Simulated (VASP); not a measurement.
# VO2 (P4_2/mnm) in VASP: single point with PBE

Aim: the single point of VO2 with PBE.

All numbers are computed with VASP 6.6.1; they aren't measurements. Logs are shortened: lines on timing, memory, paths and dates and some standing lists are left out, and cuts for length are marked.

### Step 1. The cell of the first run

Symmetry: P4_2/mnm, No. 136, tetragonal system. Conventional cell: a = 4.530 Å, b = 4.530 Å, c = 2.869 Å, α = 90.00°, β = 90.00°, γ = 90.00°. V (site symmetry mmm) has 6 O at 1.90 to 1.95 Å within 2.5 Å. O (site symmetry m2m) has 3 V at 1.90 to 1.95 Å and 1 O at 2.50 Å within 2.5 Å.

### Step 2. Single point, PBE

Input file INCAR:

```
  PREC = Accurate
  ENCUT = 600
  EDIFF = 1E-6
  ISMEAR = 0
  SIGMA = 0.02
  LREAL = F
  LASPH = T
  NELM = 120
  ALGO = Normal
  ISIF = 2
  LWAVE = F
  LCHARG = F
  GGA = PE
  NBANDS = 34
  GGA_COMPAT = F
```

Input file KPOINTS:

```
Automatic mesh
0
Gamma
  5 5 8
```

Input file POSCAR:

```
VO2
1.0
    4.5300000000      0.0000000000      0.0000000000
    0.0000000000      4.5300000000      0.0000000000
    0.0000000000      0.0000000000      2.8690000000
V O
2 4
Direct
    0.0000000000      0.0000000000      0.0000000000
    0.5000000000      0.5000000000      0.5000000000
    0.3050000000      0.3050000000      0.0000000000
    0.1950000000      0.8050000000      0.5000000000
    0.6950000000      0.6950000000      0.0000000000
    0.8050000000      0.1950000000      0.5000000000
```

Potentials or basis: VASP PAW PBE potentials, release 64 (V_sv, O).

Launch:

```
> cat potpaw_PBE.64/V_sv/POTCAR potpaw_PBE.64/O/POTCAR > POTCAR
> mpirun -np 1 vasp_std > vasp.out
```

OUTCAR:

```text
PREC = Accurate
   ENCUT = 600
   EDIFF = 1E-6
   ISMEAR = 0
   LREAL = F
   LASPH = T
   NELM = 120
   ISIF = 2
   GGA = PE

 ion  position               nearest neighbor table
   1  0.000  0.000  0.000-   4 1.90   6 1.90   4 1.90   6 1.90   5 1.95   3 1.95
   2  0.500  0.500  0.500-   3 1.90   5 1.90   3 1.90   5 1.90   4 1.95   6 1.95
   3  0.305  0.305  0.000-   2 1.90   2 1.90   1 1.95
   4  0.195  0.805  0.500-   1 1.90   1 1.90   2 1.95
   5  0.695  0.695  0.000-   2 1.90   2 1.90   1 1.95
   6  0.805  0.195  0.500-   1 1.90   1 1.90   2 1.95

  LATTYP: Found a simple tetragonal cell.
 ALAT       =     4.5300000000
 C/A-ratio  =     0.6333333333

  Lattice vectors:

 A1 = (   4.5300000000,   0.0000000000,   0.0000000000)
 A2 = (   0.0000000000,   4.5300000000,   0.0000000000)
 A3 = (   0.0000000000,   0.0000000000,   2.8690000000)

Analysis of symmetry for initial positions (statically):
=====================================================================
 Subroutine PRICEL returns:
 Original cell was already a primitive cell.

 Routine SETGRP: Setting up the symmetry group for a
 simple tetragonal supercell.

 Subroutine GETGRP returns: Found 16 space group operations
 (whereof  8 operations were pure point group operations)
 out of a pool of 16 trial point group operations.

The static configuration has the point symmetry D_2h.
 The point group associated with its full space group is D_4h.

Analysis of symmetry for dynamics (positions and initial velocities):
=====================================================================
 Subroutine PRICEL returns:
 Original cell was already a primitive cell.

 Routine SETGRP: Setting up the symmetry group for a
 simple tetragonal supercell.

 Subroutine GETGRP returns: Found 16 space group operations
 (whereof  8 operations were pure point group operations)
 out of a pool of 16 trial point group operations.

The dynamic configuration has the point symmetry D_2h.
 The point group associated with its full space group is D_4h.

 Subroutine INISYM returns: Found 16 space group operations
 (whereof  8 operations are pure point group operations),
 and found     1 'primitive' translations

----------------------------------------------------------------------------------------

                                     Primitive cell

  volume of cell :      58.8745

  direct lattice vectors                    reciprocal lattice vectors
     4.530000000  0.000000000  0.000000000     0.220750552  0.000000000  0.000000000
     0.000000000  4.530000000  0.000000000     0.000000000  0.220750552  0.000000000
     0.000000000  0.000000000  2.869000000     0.000000000  0.000000000  0.348553503

  length of vectors
     4.530000000  4.530000000  2.869000000     0.220750552  0.220750552  0.348553503

  position of ions in fractional coordinates (direct lattice)
     0.000000000  0.000000000  0.000000000
     0.500000000  0.500000000  0.500000000
     0.305000000  0.305000000  0.000000000
     0.195000000  0.805000000  0.500000000
     0.695000000  0.695000000  0.000000000
     0.805000000  0.195000000  0.500000000

  ion indices of the primitive-cell ions
   primitive index   ion index
                 1           1
                 2           2
                 3           3
                 4           4
                 5           5
                 6           6

----------------------------------------------------------------------------------------

 KPOINTS: Automatic mesh

Automatic generation of k-mesh.
 Grid dimensions read from file:
 generate k-points for:    5    5    8

 Generating k-lattice:

  Cartesian coordinates                     Fractional coordinates (reciprocal lattice)
     0.044150110  0.000000000  0.000000000     0.200000000  0.000000000  0.000000000
     0.000000000  0.044150110  0.000000000     0.000000000  0.200000000  0.000000000
     0.000000000  0.000000000  0.043569188     0.000000000  0.000000000  0.125000000

  Length of vectors
     0.044150110  0.044150110  0.043569188

  Shift w.r.t. Gamma in fractional coordinates (k-lattice)
     0.000000000  0.000000000  0.000000000

 Subroutine IBZKPT returns following result:
 ===========================================

 Found     30 irreducible k-points:

 Following reciprocal coordinates:
            Coordinates               Weight
  0.000000  0.000000  0.000000      1.000000
  0.200000  0.000000  0.000000      4.000000
  0.400000  0.000000  0.000000      4.000000
  0.200000  0.200000  0.000000      4.000000
  0.400000  0.200000  0.000000      8.000000
  0.400000  0.400000  0.000000      4.000000
[... 16 lines left out ...]
  0.400000  0.200000  0.375000     16.000000
  0.400000  0.400000  0.375000      8.000000
 [... further k-points ...]
   k-points           NKPTS =     30   k-points in BZ     NKDIM =     30   number of bands    NBANDS=     34
   number of dos      NEDOS =    301   number of ions     NIONS =      6
   total plane-waves  NPLWV =  31104
   dimension x,y,z NGX =    36 NGY =   36 NGZ =   24
   dimension x,y,z NGXF=    72 NGYF=   72 NGZF=   48
   ions per type =               2   4
   NGX,Y,Z   is equivalent  to a cutoff of  13.21, 13.21, 13.91 a.u.
   NGXF,Y,Z  is equivalent  to a cutoff of  26.42, 26.42, 27.81 a.u.
 SYSTEM =  unknown system
   PREC   = accura    normal or accurate (medium, high low for compatibility)
   ISTART =      0    job   : 0-new  1-cont  2-samecut
   ICHARG =      2    charge: 1-file 2-atom 10-const
   ISPIN  =      1    spin polarized calculation?
   LNONCOLLINEAR =      F non collinear calculations
   LSORBIT =      F    spin-orbit coupling
   LASPH  =      T    aspherical Exc in radial PAW
   ENCUT  =  600.0 eV  44.10 Ry    6.64 a.u.   9.05  9.05  5.73*2*pi/ulx,y,z
   NELM   =    120;   NELMIN=  2; NELMDL= -5     # of ELM steps
   EDIFF  = 0.1E-05   stopping-criterion for ELM
   LREAL  =      F    real-space projection
   EDIFFG = 0.1E-04   stopping-criterion for IOM
   NSW    =      0    number of steps for IOM
   IBRION =     -1    ionic relax: 0-MD 1-quasi-New 2-CG
   NFREE  =      0    steps in history (QN), initial steepest desc. (CG)
   ISIF   =      2    stress and relaxation
   ISYM   =      2    0-nonsym 1-usesym 2-fastsym
   POTIM  = 0.5000    time-step for ionic-motion
   TEBEG  =    0.0;   TEEND  =   0.0 temperature during run
   PSTRESS=    0.0 pullay stress
   NELECT =      50.0000    total number of electrons
   NUPDOWN=      -1.0000    fix difference up-down
   EMIN   =  10.00;   EMAX   =-10.00  energy-range for DOS
   EFERMI =   0.00;   METHOD = LEGACY
   ISMEAR =     0;   SIGMA  =   0.02  broadening in eV -4-tet -1-fermi 0-gaus
   EFERMI_NEDOS =   21; number of points for ismear=-14 and -15
   IALGO  =     38    algorithm
   IMIX   =      4    mixing-type and parameters
     AMIX     =   0.40;   BMIX     =  1.00
     AMIX_MAG =   1.60;   BMIX_MAG =  1.00
  volume/ion in A,a.u.               =       9.81        66.22
  Fermi-wavevector in a.u.,A,eV,Ry     =   1.550324  2.929688 32.701671  2.403505
  Thomas-Fermi vector in A             =   2.655004
   LORBIT       =      0    0 simple, 1 ext, 2 COOP (PROOUT), +10 PAW based schemes
   GGA     = PE    functional components
   LHFCALC =     F    Hartree Fock is set to
   AEXX    =    0.0000 exact exchange contribution
   IVDW    =     0    specifies the selected vdW correction
   LEPSILON=     F    determine dielectric tensor
   LRPA    =     F    only Hartree local field effects (RPA)
 non-spin polarized calculation
 Gauss-broadening in eV      SIGMA  =   0.02
  energy-cutoff  :      600.00
  volume of cell :       58.87
 maximum number of plane-waves:      1980
   NGX = 19   NGY = 19   NGZ = 11

 number of electron      49.9999990 magnetization

 Free energy of the ion-electron system (eV)
  ---------------------------------------------------
  ext. energy  EPLUGINS =         0.00000000
  ---------------------------------------------------
  free energy    TOTEN  =       -51.68784760 eV

  energy without entropy =      -51.68592196  energy(sigma->0) =      -51.68688478

 E-fermi :   6.6341     XC(G=0): -11.7931

 val. band max:        6.6321379933   @ k =   0.4000   0.4000   0.1250
 cond. band min:       6.6345403310   @ k =   0.4000   0.0000   0.3750
 fundamental gap:      0.0024023378
 Fermi energy:         6.6340555928

 k-point     1 :       0.0000    0.0000    0.0000
  band No.  band energies     occupation
      1     -59.2022      2.00000
      2     -59.1923      2.00000
      3     -33.0996      2.00000
      4     -33.0787      2.00000
      5     -32.9881      2.00000
      6     -32.9881      2.00000
[... 26 lines left out ...]
     33      10.8474      0.00000
     34      11.7151      0.00000

 k-point     2 :       0.2000    0.0000    0.0000
  band No.  band energies     occupation
      1     -59.2013      2.00000
      2     -59.1932      2.00000
      3     -33.0976      2.00000
      4     -33.0807      2.00000
      5     -32.9801      2.00000
      6     -32.9795      2.00000
[... 26 lines left out ...]
     33      10.7567      0.00000
     34      11.4611      0.00000

 k-point     3 :       0.4000    0.0000    0.0000
  band No.  band energies     occupation
      1     -59.1988      2.00000
      2     -59.1957      2.00000
      3     -33.0923      2.00000
      4     -33.0859      2.00000
      5     -32.9595      2.00000
      6     -32.9581      2.00000
[... 26 lines left out ...]
     33      10.5791      0.00000
     34      10.7282      0.00000

 k-point     4 :       0.2000    0.2000    0.0000
  band No.  band energies     occupation
      1     -59.2005      2.00000
      2     -59.1940      2.00000
      3     -33.0960      2.00000
      4     -33.0823      2.00000
      5     -32.9908      2.00000
      6     -32.9568      2.00000
[... 26 lines left out ...]
     33      10.8428      0.00000
     34      11.2074      0.00000

 k-point     5 :       0.4000    0.2000    0.0000
  band No.  band energies     occupation
      1     -59.1985      2.00000
      2     -59.1960      2.00000
      3     -33.0917      2.00000
      4     -33.0865      2.00000
      5     -32.9840      2.00000
      6     -32.9622      2.00000
[... 621 lines left out ...]
 k-point    22 :       0.2000    0.2000    0.3750
  band No.  band energies     occupation
      1     -59.1715      2.00000
      2     -59.1690      2.00000
      3     -33.3832      2.00000
      4     -33.3783      2.00000
      5     -32.9333      2.00000
      6     -32.9260      2.00000
[... 26 lines left out ...]
     33      10.2429      0.00000
     34      11.1383      0.00000

 k-point    23 :       0.4000    0.2000    0.3750
  band No.  band energies     occupation
      1     -59.1707      2.00000
      2     -59.1697      2.00000
      3     -33.3821      2.00000
      4     -33.3801      2.00000
      5     -32.9313      2.00000
      6     -32.9267      2.00000
[... 26 lines left out ...]
     33      10.7686      0.00000
     34      11.1774      0.00000

 k-point    24 :       0.4000    0.4000    0.3750
  band No.  band energies     occupation
      1     -59.1704      2.00000
      2     -59.1700      2.00000
      3     -33.3803      2.00000
      4     -33.3794      2.00000
      5     -32.9347      2.00000
      6     -32.9321      2.00000
[... 26 lines left out ...]
     33      10.2437      0.00000
     34      10.7899      0.00000

 [... further k-points ...]

------------------------ aborting loop because EDIFF is reached ----------------------------------------

  FORCE on cell =-STRESS in cart. coord.  units (eV):
  Direction    XX          YY          ZZ          XY          YZ          ZX
  --------------------------------------------------------------------------------------
  -------------------------------------------------------------------------------------
  Total        2.0493633      2.0493633     -0.9730932      0.0000000      0.0000000      0.0000000
  in kB       55.7702505     55.7702505    -26.4812249      0.0000000      0.0000000      0.0000000
  external PRESSURE =      28.3530920 kB  Pullay stress =       0.0000000 kB

 VOLUME and BASIS-vectors are now :
 -----------------------------------------------------------------------------
  energy-cutoff  :      600.00
  volume of cell :       58.87
      direct lattice vectors                 reciprocal lattice vectors
     4.530000000  0.000000000  0.000000000     0.220750552  0.000000000  0.000000000
     0.000000000  4.530000000  0.000000000     0.000000000  0.220750552  0.000000000
     0.000000000  0.000000000  2.869000000     0.000000000  0.000000000  0.348553503

 POSITION                                       TOTAL-FORCE (eV/Angst)
 -----------------------------------------------------------------------------------
      0.00000      0.00000      0.00000         0.000000      0.000000      0.000000
      2.26500      2.26500      1.43450         0.000000      0.000000      0.000000
      1.38165      1.38165      0.00000        -0.410205     -0.410205      0.000000
      0.88335      3.64665      1.43450         0.410205     -0.410205      0.000000
      3.14835      3.14835      0.00000         0.410205      0.410205     -0.000000
      3.64665      0.88335      1.43450        -0.410205      0.410205     -0.000000
 -----------------------------------------------------------------------------------
    total drift:                                0.000000      0.000000      0.000000

  FREE ENERGIE OF THE ION-ELECTRON SYSTEM (eV)
  ---------------------------------------------------
  free  energy   TOTEN  =       -51.6878476036 eV

  energy  without entropy=      -51.6859219595  energy(sigma->0) =      -51.68688478
```

Wall time 91 s (1 thread of Intel Xeon 8259CL, shared host); peak memory 0.21 GiB.

Results:

```
Free energy            : -51.6878 eV
Pressure               : 2.8 GPa
Largest force          : 0.580 eV/Å
Band gap on the k mesh : zero (bands 25 and 26 overlap by 0.98 eV)
```

Forces in eV/Å, atoms in the order of the input:
```
V    0.000  0.000  0.000
V    0.000  0.000  0.000
O   -0.410 -0.410  0.000
O    0.410 -0.410  0.000
O    0.410  0.410  0.000
O   -0.410  0.410  0.000
```

Stress tensor (GPa, compression positive):
```
 5.58  0.00  0.00
 0.00  5.58  0.00
 0.00  0.00 -2.65
```

Levels at points of the mesh, in eV from the Fermi level:
| k point | band 21 | band 22 | band 23 | band 24 | band 25 | band 26 | band 27 | band 28 | band 29 | band 30 |
| --- | --- | --- | --- | --- | --- | --- | --- | --- | --- | --- |
| (0.00, 0.00, 0.00) | -2.50 | -2.26 | -2.26 | -1.88 | -0.57 | -0.37 | -0.08 | -0.08 | 0.08 | 1.90 |
| (0.00, 0.00, 0.50) | -4.26 | -4.26 | -3.46 | -3.46 | 0.58 | 0.58 | 0.62 | 0.62 | 1.26 | 1.26 |

Caveat: the run has no spin polarisation; semilocal functionals often make such compounds metallic where correlation or magnetic order opens a gap, which also shifts bond lengths. With open d or f shells a metallic result of PBE can be an artefact of self-interaction; +U or a hybrid may open a gap.
